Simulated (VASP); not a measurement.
# Ge in VASP: single point with revPBE+D3(BJ)

Aim: the single point of Ge with revPBE+D3(BJ).

All numbers are computed with VASP 6.6.1; they aren't measurements. Logs are shortened: lines on timing, memory, paths and dates and some standing lists are left out, and cuts for length are marked.

## Step 1: The cell of the first run

The cell holds a sheet with vacuum, 2 atoms: a = 4.026 Å, b = 4.026 Å, c = 25.160 Å, α = 90.00°, β = 90.00°, γ = 120.00°.

## Step 2: Single point, revPBE+D3(BJ)

Input file INCAR:

```
PREC = Accurate
ENCUT = 410
EDIFF = 1E-6
ISMEAR = 0
SIGMA = 0.03
LREAL = F
LASPH = T
NELM = 120
ALGO = Normal
ISIF = 2
LWAVE = F
LCHARG = T
LDIPOL = T
IDIPOL = 3
DIPOL = 0.5 0.5 0.292
GGA = RE
IVDW = 12
LELF = T
LVHAR = T
LVACPOTAV = T
NBANDS = 21
GGA_COMPAT = F
NELMDL = -8
```

Input file KPOINTS:

```
Automatic mesh
0
Gamma
  12 12 1
```

Input file POSCAR:

```
Ge
1.0
    4.0255251636      0.0000000000      0.0000000000
   -2.0127625818      3.4862070552      0.0000000000
    0.0000000000      0.0000000000     25.1599999975
Ge
2
Direct
    0.3333333333      0.6666666667      0.2778106076
    0.6666666667      0.3333333333      0.3056552112
```

Potentials or basis: VASP PAW PBE potentials, release 64 (Ge_d).

Started as:

```console
cat potpaw_PBE.64/Ge_d/POTCAR > POTCAR
mpirun -np 1 vasp_std > vasp.out
```

OUTCAR:

```text
PREC = Accurate
   ENCUT = 410
   EDIFF = 1E-6
   ISMEAR = 0
   LREAL = F
   LASPH = T
   NELM = 120
   ISIF = 2
   GGA = RE
   IVDW = 12
   NELMDL = -8
 IVDW          = 12

 ion  position               nearest neighbor table
   1  0.333  0.667  0.278-   2 2.43   2 2.43   2 2.43
   2  0.667  0.333  0.306-   1 2.43   1 2.43   1 2.43

  LATTYP: Found a hexagonal cell.
 ALAT       =     4.0255251636
 C/A-ratio  =     6.2501161898

  Lattice vectors:

 A1 = (   4.0255251636,   0.0000000000,   0.0000000000)
 A2 = (  -2.0127625818,   3.4862070552,   0.0000000000)
 A3 = (   0.0000000000,   0.0000000000,  25.1599999975)

Analysis of symmetry for initial positions (statically):
=====================================================================
 Subroutine PRICEL returns:
 Original cell was already a primitive cell.

 Routine SETGRP: Setting up the symmetry group for a
 hexagonal supercell.

 Subroutine GETGRP returns: Found 12 space group operations
 (whereof  6 operations were pure point group operations)
 out of a pool of 24 trial point group operations.

The static configuration has the point symmetry C_3v.
 The point group associated with its full space group is D_3d.

Analysis of symmetry for dynamics (positions and initial velocities):
=====================================================================
 Subroutine PRICEL returns:
 Original cell was already a primitive cell.

 Routine SETGRP: Setting up the symmetry group for a
 hexagonal supercell.

 Subroutine GETGRP returns: Found 12 space group operations
 (whereof  6 operations were pure point group operations)
 out of a pool of 24 trial point group operations.

The dynamic configuration has the point symmetry C_3v.
 The point group associated with its full space group is D_3d.

 Subroutine INISYM returns: Found 12 space group operations
 (whereof  6 operations are pure point group operations),
 and found     1 'primitive' translations

----------------------------------------------------------------------------------------

                                     Primitive cell

  volume of cell :     353.0908

  direct lattice vectors                    reciprocal lattice vectors
     4.025525164  0.000000000  0.000000000     0.248414793  0.143422348  0.000000000
    -2.012762582  3.486207055  0.000000000     0.000000000  0.286844695  0.000000000
     0.000000000  0.000000000 25.159999998     0.000000000  0.000000000  0.039745628

  length of vectors
     4.025525164  4.025525164 25.159999998     0.286844695  0.286844695  0.039745628

  position of ions in fractional coordinates (direct lattice)
     0.333333333  0.666666667  0.277810608
     0.666666667  0.333333333  0.305655211

  ion indices of the primitive-cell ions
   primitive index   ion index
                 1           1
                 2           2

----------------------------------------------------------------------------------------

 KPOINTS: Automatic mesh

Automatic generation of k-mesh.
 Grid dimensions read from file:
 generate k-points for:   12   12    1

 Generating k-lattice:

  Cartesian coordinates                     Fractional coordinates (reciprocal lattice)
     0.020701233  0.011951862  0.000000000     0.083333333  0.000000000  0.000000000
     0.000000000  0.023903725  0.000000000     0.000000000  0.083333333  0.000000000
     0.000000000  0.000000000  0.039745628     0.000000000  0.000000000  1.000000000

  Length of vectors
     0.023903725  0.023903725  0.039745628

  Shift w.r.t. Gamma in fractional coordinates (k-lattice)
     0.000000000  0.000000000  0.000000000

 Subroutine IBZKPT returns following result:
 ===========================================

 Found     19 irreducible k-points:

 Following reciprocal coordinates:
            Coordinates               Weight
  0.000000  0.000000  0.000000      1.000000
  0.083333 -0.000000  0.000000      6.000000
  0.166667  0.000000  0.000000      6.000000
  0.250000 -0.000000  0.000000      6.000000
  0.333333  0.000000  0.000000      6.000000
  0.416667 -0.000000  0.000000      6.000000
[... 11 lines left out ...]
  0.333333  0.250000  0.000000     12.000000
  0.333333  0.333333  0.000000      2.000000
   k-points           NKPTS =     19   k-points in BZ     NKDIM =     19   number of bands    NBANDS=     21
   number of dos      NEDOS =    301   number of ions     NIONS =      2
   total plane-waves  NPLWV = 131712
   dimension x,y,z NGX =    28 NGY =   28 NGZ =  168
   dimension x,y,z NGXF=    56 NGYF=   56 NGZF=  336
   ions per type =               2
   NGX,Y,Z   is equivalent  to a cutoff of  11.56, 11.56, 11.10 a.u.
   NGXF,Y,Z  is equivalent  to a cutoff of  23.13, 23.13, 22.20 a.u.
 SYSTEM =  unknown system
   PREC   = accura    normal or accurate (medium, high low for compatibility)
   ISTART =      0    job   : 0-new  1-cont  2-samecut
   ICHARG =      2    charge: 1-file 2-atom 10-const
   ISPIN  =      1    spin polarized calculation?
   LNONCOLLINEAR =      F non collinear calculations
   LSORBIT =      F    spin-orbit coupling
   LASPH  =      T    aspherical Exc in radial PAW
   ENCUT  =  410.0 eV  30.13 Ry    5.49 a.u.   6.65  6.65 41.54*2*pi/ulx,y,z
   NELM   =    120;   NELMIN=  2; NELMDL= -8     # of ELM steps
   EDIFF  = 0.1E-05   stopping-criterion for ELM
   LREAL  =      F    real-space projection
   EDIFFG = 0.1E-04   stopping-criterion for IOM
   NSW    =      0    number of steps for IOM
   IBRION =     -1    ionic relax: 0-MD 1-quasi-New 2-CG
   NFREE  =      0    steps in history (QN), initial steepest desc. (CG)
   ISIF   =      2    stress and relaxation
   ISYM   =      2    0-nonsym 1-usesym 2-fastsym
   POTIM  = 0.5000    time-step for ionic-motion
   TEBEG  =    0.0;   TEEND  =   0.0 temperature during run
   PSTRESS=    0.0 pullay stress
   NELECT =      28.0000    total number of electrons
   NUPDOWN=      -1.0000    fix difference up-down
   EMIN   =  10.00;   EMAX   =-10.00  energy-range for DOS
   EFERMI =   0.00;   METHOD = LEGACY
   ISMEAR =     0;   SIGMA  =   0.03  broadening in eV -4-tet -1-fermi 0-gaus
   EFERMI_NEDOS =   21; number of points for ismear=-14 and -15
   IALGO  =     38    algorithm
   IMIX   =      4    mixing-type and parameters
     AMIX     =   0.40;   BMIX     =  1.00
     AMIX_MAG =   1.60;   BMIX_MAG =  1.00
  volume/ion in A,a.u.               =     176.55      1191.39
  Fermi-wavevector in a.u.,A,eV,Ry     =   0.703340  1.329120  6.730630  0.494687
  Thomas-Fermi vector in A             =   1.788284
   LORBIT       =      0    0 simple, 1 ext, 2 COOP (PROOUT), +10 PAW based schemes
   GGA     = RE    functional components
   LHFCALC =     F    Hartree Fock is set to
   AEXX    =    0.0000 exact exchange contribution
   IVDW    =    12    specifies the selected vdW correction
   LEPSILON=     F    determine dielectric tensor
   LRPA    =     F    only Hartree local field effects (RPA)
 non-spin polarized calculation
 Gauss-broadening in eV      SIGMA  =   0.03
  energy-cutoff  :      410.00
  volume of cell :      353.09
 maximum number of plane-waves:      6719
 NGX is ok and might be reduce to    28

 dipolmoment           0.000000      0.000000     -0.000002 electrons x Angstroem

 number of electron      27.9999990 magnetization

 dipolmoment           0.000000      0.000000      0.000000 electrons x Angstroem

 Free energy of the ion-electron system (eV)
  ---------------------------------------------------
  ext. energy  EPLUGINS =         0.00000000
  ---------------------------------------------------
  free energy    TOTEN  =        -7.61888307 eV

  energy without entropy =       -7.61841291  energy(sigma->0) =       -7.61864799

 E-fermi :  -3.2077     XC(G=0):  -1.8266

 val. band max:       -3.2077146004   @ k =   0.3333   0.3333   0.0000
 cond. band min:      -3.2077129893   @ k =   0.3333   0.3333   0.0000
 fundamental gap:      0.0000016111
 Fermi energy:        -3.2077137949

 k-point     1 :       0.0000    0.0000    0.0000
  band No.  band energies     occupation
      1     -27.7053      2.00000
      2     -27.7053      2.00000
      3     -27.6552      2.00000
      4     -27.6552      2.00000
      5     -27.6530      2.00000
      6     -27.5916      2.00000
[... 13 lines left out ...]
     20       1.1381      0.00000
     21       1.5959      0.00000

 k-point     2 :       0.0833   -0.0000    0.0000
  band No.  band energies     occupation
      1     -27.7091      2.00000
      2     -27.7078      2.00000
      3     -27.6642      2.00000
      4     -27.6513      2.00000
      5     -27.6415      2.00000
      6     -27.5871      2.00000
[... 13 lines left out ...]
     20       1.2193      0.00000
     21       1.6575      0.00000

 k-point     3 :       0.1667    0.0000    0.0000
  band No.  band energies     occupation
      1     -27.7164      2.00000
      2     -27.7129      2.00000
      3     -27.6736      2.00000
      4     -27.6426      2.00000
      5     -27.6289      2.00000
      6     -27.5741      2.00000
[... 13 lines left out ...]
     20       1.7512      0.00000
     21       1.8440      0.00000
[... 337 lines left out ...]
 k-point    18 :       0.3333    0.2500    0.0000
  band No.  band energies     occupation
      1     -27.7414      2.00000
      2     -27.7140      2.00000
      3     -27.7089      2.00000
      4     -27.6155      2.00000
      5     -27.5683      2.00000
      6     -27.5471      2.00000
[... 13 lines left out ...]
     20       3.8981      0.00000
     21       4.1074      0.00000

 k-point    19 :       0.3333    0.3333    0.0000
  band No.  band energies     occupation
      1     -27.7440      2.00000
      2     -27.7117      2.00000
      3     -27.7117      2.00000
      4     -27.6130      2.00000
      5     -27.5526      2.00000
      6     -27.5492      2.00000
[... 13 lines left out ...]
     20       3.6939      0.00000
     21       3.9457      0.00000

------------------------ aborting loop because EDIFF is reached ----------------------------------------

 Edisp (eV)   -0.61157

 E8    (eV) :    -0.4490

  FORCE on cell =-STRESS in cart. coord.  units (eV):
  Direction    XX          YY          ZZ          XY          YZ          ZX
  --------------------------------------------------------------------------------------
  -------------------------------------------------------------------------------------
  Total      -0.13656    -0.13656    -0.11982     0.00000     0.00000    -0.00000
  in kB      -0.61964    -0.61964    -0.54369     0.00000     0.00000    -0.00000
  external pressure =       -0.59 kB  Pullay stress =        0.00 kB

 VOLUME and BASIS-vectors are now :
 -----------------------------------------------------------------------------
  energy-cutoff  :      410.00
  volume of cell :      353.09
      direct lattice vectors                 reciprocal lattice vectors
     4.025525164  0.000000000  0.000000000     0.248414793  0.143422348  0.000000000
    -2.012762582  3.486207055  0.000000000     0.000000000  0.286844695  0.000000000
     0.000000000  0.000000000 25.159999998     0.000000000  0.000000000  0.039745628

 POSITION                                       TOTAL-FORCE (eV/Angst)
 -----------------------------------------------------------------------------------
     -0.00000      2.32414      6.98971        -0.000000      0.000000      0.002349
      2.01276      1.16207      7.69029         0.000000      0.000000     -0.002349
 -----------------------------------------------------------------------------------
    total drift:                               -0.000000      0.000000     -0.000011

  FREE ENERGIE OF THE ION-ELECTRON SYSTEM (eV)
  ---------------------------------------------------
  free  energy   TOTEN  =        -8.2304485203 eV

  energy  without entropy=       -8.2299783623  energy(sigma->0) =       -8.23021344

 vacuum level on the upper side and lower side of the slab         1.169         1.169
```

Wall time 4 min (1 thread of Intel Xeon 8481C, shared host); peak memory 0.38 GiB.

Results:

```
Free energy                : -8.2304 eV
Band gap on the k mesh     : zero (filled and empty bands touch)
Dispersion energy per atom : -0.306 eV
```

Forces on the atoms (eV/Å):
```
Ge   0.000  0.000  0.002
Ge   0.000  0.000 -0.002
```

Levels at points of the mesh, in eV from the Fermi level:
| k point | band 10 | band 11 | band 12 | band 13 | band 14 | band 15 | band 16 | band 17 | band 18 | band 19 |
| --- | --- | --- | --- | --- | --- | --- | --- | --- | --- | --- |
| (0.00, 0.00, 0.00) | -24.23 | -11.24 | -3.52 | -0.40 | -0.40 | 0.69 | 2.30 | 3.93 | 3.93 | 4.10 |
| (0.50, 0.00, 0.00) | -24.17 | -9.19 | -7.35 | -1.95 | -1.16 | 0.70 | 1.75 | 5.48 | 6.35 | 6.94 |

Caveat: the PAW data sets were made with another functional, which shifts forces and pressure a little.
